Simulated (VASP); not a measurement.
# HPt12 in VASP: a series of runs, part 2 of 2

VASP 6.6.1. Earlier steps stand in the parts before.

**3. Single point, PBE**

INCAR reads:

```
ALGO = Normal
DIPOL = 0.5 0.5 0.316
EDIFF = 1E-6
ENCUT = 520
GGA = PE
IDIPOL = 3
ISIF = 2
ISMEAR = 0
LASPH = True
LCHARG = False
LDIPOL = True
LREAL = False
LWAVE = False
NBANDS = 72
NELM = 60
PREC = Accurate
SIGMA = 0.1
```

KPOINTS reads:

```
k-points
0
Gamma
  5 5 1
```

POSCAR reads:

```
HPt12
1.0
    5.6143281324      0.0000000000      0.0000000000
    0.0000000000      5.6143281324      0.0000000000
    0.0000000000      0.0000000000     19.3513900856
Pt H
12 1
Direct
    0.2500000000      0.2500000000      0.2067034969
    0.2500000000      0.7500000000      0.2067034969
    0.7500000000      0.2500000000      0.2067034969
    0.7500000000      0.7500000000      0.2067034969
    0.0000000000      0.0000000000      0.3062505494
    0.0000000000      0.5000000000      0.3062505494
    0.5000000000      0.0000000000      0.3062505494
    0.5000000000      0.5000000000      0.3062505494
    0.2500000000      0.2500000000      0.4057274465
    0.2500000000      0.7500000000      0.4057274465
    0.7500000000      0.2500000000      0.4057274465
    0.7500000000      0.7500000000      0.4057274465
    0.5000000000      0.5000000000      0.4370449902
```

Potentials or basis: VASP PAW PBE potentials, release 64 (Pt, H).

Launch:

```console
> cat potpaw_PBE.64/Pt/POTCAR potpaw_PBE.64/H/POTCAR > POTCAR
> mpirun -np 1 vasp_std > vasp.out
```

OUTCAR:

```text
EDIFF = 1E-6
   ENCUT = 520
   GGA = PE
   ISIF = 2
   ISMEAR = 0
   LASPH = True
   LREAL = False
   NELM = 60
   PREC = Accurate

 ion  position               nearest neighbor table
   1  0.250  0.250  0.207-   5 2.77   6 2.77   7 2.77   8 2.77   2 2.81   3 2.81   2 2.81   3 2.81

   2  0.250  0.750  0.207-   5 2.77   6 2.77   7 2.77   8 2.77   1 2.81   4 2.81   1 2.81   4 2.81

   3  0.750  0.250  0.207-   5 2.77   6 2.77   7 2.77   8 2.77   1 2.81   4 2.81   4 2.81   1 2.81
[... 4 lines left out ...]
                             6 2.81   7 2.81   6 2.81   7 2.81
   6  0.000  0.500  0.306-   9 2.77  10 2.77  11 2.77  12 2.77   1 2.77   2 2.77   3 2.77   4 2.77
                             5 2.81   8 2.81   5 2.81   8 2.81
   7  0.500  0.000  0.306-   9 2.77  10 2.77  11 2.77  12 2.77   1 2.77   2 2.77   3 2.77   4 2.77
                             5 2.81   8 2.81   8 2.81   5 2.81
   8  0.500  0.500  0.306-   9 2.77  10 2.77  11 2.77  12 2.77   1 2.77   2 2.77   3 2.77   4 2.77
                             6 2.81   7 2.81   7 2.81   6 2.81
   9  0.250  0.250  0.406-  13 2.08   6 2.77   7 2.77   8 2.77   5 2.77  11 2.81  10 2.81  10 2.81
                            11 2.81
  10  0.250  0.750  0.406-  13 2.08   6 2.77   7 2.77   8 2.77   5 2.77  12 2.81   9 2.81   9 2.81
                            12 2.81
  11  0.750  0.250  0.406-  13 2.08   6 2.77   7 2.77   8 2.77   5 2.77  12 2.81   9 2.81  12 2.81
                             9 2.81
  12  0.750  0.750  0.406-  13 2.08   6 2.77   7 2.77   8 2.77   5 2.77  11 2.81  10 2.81  11 2.81
                            10 2.81
  13  0.500  0.500  0.437-   9 2.08  10 2.08  11 2.08  12 2.08

  LATTYP: Found a simple tetragonal cell.
 ALAT       =     5.6143281324
 C/A-ratio  =     3.4467864416

  Lattice vectors:

 A1 = (   5.6143281324,   0.0000000000,   0.0000000000)
 A2 = (   0.0000000000,   5.6143281324,   0.0000000000)
 A3 = (   0.0000000000,   0.0000000000,  19.3513900856)

Analysis of symmetry for initial positions (statically):
=====================================================================
 Subroutine PRICEL returns:
 Original cell was already a primitive cell.
[... 171 lines left out ...]
  ---------------------------------------------------
  ext. energy  EPLUGINS =         0.00000000
  ---------------------------------------------------
  free energy    TOTEN  =       -69.56956024 eV

  energy without entropy =      -69.43545734  energy(sigma->0) =      -69.50250879

 E-fermi :  -0.6070     XC(G=0):  -5.0507

 val. band max:       -0.6180272164   @ k =   0.0000   0.0000   0.0000
 cond. band min:      -0.5961711330   @ k =   0.4000   0.4000   0.0000
 fundamental gap:      0.0218560834
 Fermi energy:        -0.6070125590

 k-point     1 :       0.0000    0.0000    0.0000
  band No.  band energies     occupation
      1      -9.7030      2.00000
      2      -8.0409      2.00000
      3      -7.1110      2.00000
      4      -7.0829      2.00000
      5      -6.8869      2.00000
      6      -6.8869      2.00000
[... 439 lines left out ...]
     71       2.8402      0.00000
     72       3.5706      0.00000

------------------------ aborting loop because EDIFF is reached ----------------------------------------

 vacuum level on the upper side and lower side of the slab       (xc-potential included)        -0.135        -0.104

  FORCE on cell =-STRESS in cart. coord.  units (eV):
  Direction    XX          YY          ZZ          XY          YZ          ZX
  --------------------------------------------------------------------------------------
  -------------------------------------------------------------------------------------
  Total      -12.3869491    -12.3869491      1.7148384      0.0000000      0.0000000      0.0000000
  in kB      -32.5362266    -32.5362266      4.5042867      0.0000000      0.0000000      0.0000000
  external PRESSURE =     -20.1893888 kB  Pullay stress =       0.0000000 kB

 VOLUME and BASIS-vectors are now :
 -----------------------------------------------------------------------------
  energy-cutoff  :      520.00
  volume of cell :      609.97
      direct lattice vectors                 reciprocal lattice vectors
     5.614328132  0.000000000  0.000000000     0.178115703  0.000000000  0.000000000
     0.000000000  5.614328132  0.000000000     0.000000000  0.178115703  0.000000000
     0.000000000  0.000000000 19.351390086     0.000000000  0.000000000  0.051675874

 POSITION                                       TOTAL-FORCE (eV/Angst)
 -----------------------------------------------------------------------------------
      1.40358      1.40358      4.00000        -0.016308     -0.016308     -0.016828
      1.40358      4.21075      4.00000        -0.016308      0.016308     -0.016828
      4.21075      1.40358      4.00000         0.016308     -0.016308     -0.016828
      4.21075      4.21075      4.00000         0.016308      0.016308     -0.016828
      0.00000      0.00000      5.92637        -0.000000     -0.000000      0.304735
      0.00000      2.80716      5.92637        -0.000000     -0.000000     -0.266447
      2.80716      0.00000      5.92637        -0.000000     -0.000000     -0.266447
      2.80716      2.80716      5.92637        -0.000000     -0.000000     -0.620966
      1.40358      1.40358      7.85139         0.026870      0.026870      0.230041
      1.40358      4.21075      7.85139         0.026870     -0.026870      0.230041
      4.21075      1.40358      7.85139        -0.026870      0.026870      0.230041
      4.21075      4.21075      7.85139        -0.026870     -0.026870      0.230041
      2.80716      2.80716      8.45743        -0.000000     -0.000000     -0.003726
 -----------------------------------------------------------------------------------
    total drift:                                0.000000      0.000000      0.000058

  FREE ENERGIE OF THE ION-ELECTRON SYSTEM (eV)
  ---------------------------------------------------
  free  energy   TOTEN  =       -69.5695602443 eV

  energy  without entropy=      -69.4354573430  energy(sigma->0) =      -69.50250879

 vacuum level on the upper side and lower side of the slab         4.899         4.932
```

OSZICAR:

```text
N       E                     dE             d eps       ncg     rms          rms(c)
DAV:   1     0.833579277662E+03    0.83358E+03   -0.50789E+04   864   0.139E+03
DAV:   2    -0.394744018129E+01   -0.83753E+03   -0.77843E+03  1072   0.272E+02
DAV:   3    -0.713175879290E+02   -0.67370E+02   -0.62132E+02  1064   0.715E+01
[... 22 lines left out ...]
DAV:  26    -0.695695514921E+02   -0.38467E-05   -0.20771E-07   528   0.133E-03    0.117E-03
DAV:  27    -0.695695555832E+02   -0.40911E-05   -0.10844E-07   528   0.767E-04    0.715E-04
DAV:  28    -0.695695583253E+02   -0.27421E-05   -0.84160E-08   512   0.101E-03    0.514E-04
DAV:  29    -0.695695597830E+02   -0.14577E-05   -0.35436E-08   504   0.477E-04    0.423E-04
DAV:  30    -0.695695602443E+02   -0.46133E-06   -0.18076E-08   496   0.370E-04
   1 F= -.69569560E+02 E0= -.69502509E+02  d E =-.134103E+00
```

stdout:

```text
POSCAR found type information on POSCAR PtH
 POSCAR found :  2 types and      13 ions
 scaLAPACK will be used
 LDA part: xc-table for (Slater+PW92), standard interpolation
 POSCAR, INCAR and KPOINTS ok, starting setup
 FFT: planning ... GRIDC
 FFT: planning ... GRID_SOFT
 FFT: planning ... GRID
 WAVECAR not read
 entering main loop
```

It took 23 min on 1 thread of Intel Xeon 8259CL, shared host; peak memory 0.61 GiB.

Results:

```yaml
Free_energy: -69.5696 eV
Largest_force: 0.621 eV/Å
Band_gap_on_the_k_mesh: zero (an odd number of electrons rules out a gap without spin polarisation)
```

Forces on the atoms (eV/Å):
```
Pt  -0.016 -0.016 -0.017
Pt  -0.016  0.016 -0.017
Pt   0.016 -0.016 -0.017
Pt   0.016  0.016 -0.017
Pt   0.000  0.000  0.305
Pt   0.000  0.000 -0.266
Pt   0.000  0.000 -0.266
Pt   0.000  0.000 -0.621
Pt   0.027  0.027  0.230
Pt   0.027 -0.027  0.230
Pt  -0.027  0.027  0.230
Pt  -0.027 -0.027  0.230
H    0.000  0.000 -0.004
```

Levels at points of the mesh, in eV from the Fermi level:
```
           k point  band 57  band 58  band 59  band 60  band 61  band 62  band 63  band 64
(0.00, 0.00, 0.00)     0.02     0.04     0.05     0.11     0.11     0.35     0.73     0.75
```

Caveat: spin-orbit coupling is left out, which moves the levels of the heavy elements.

The gap in the log of VASP goes by the Fermi energy; the results here count the filled bands.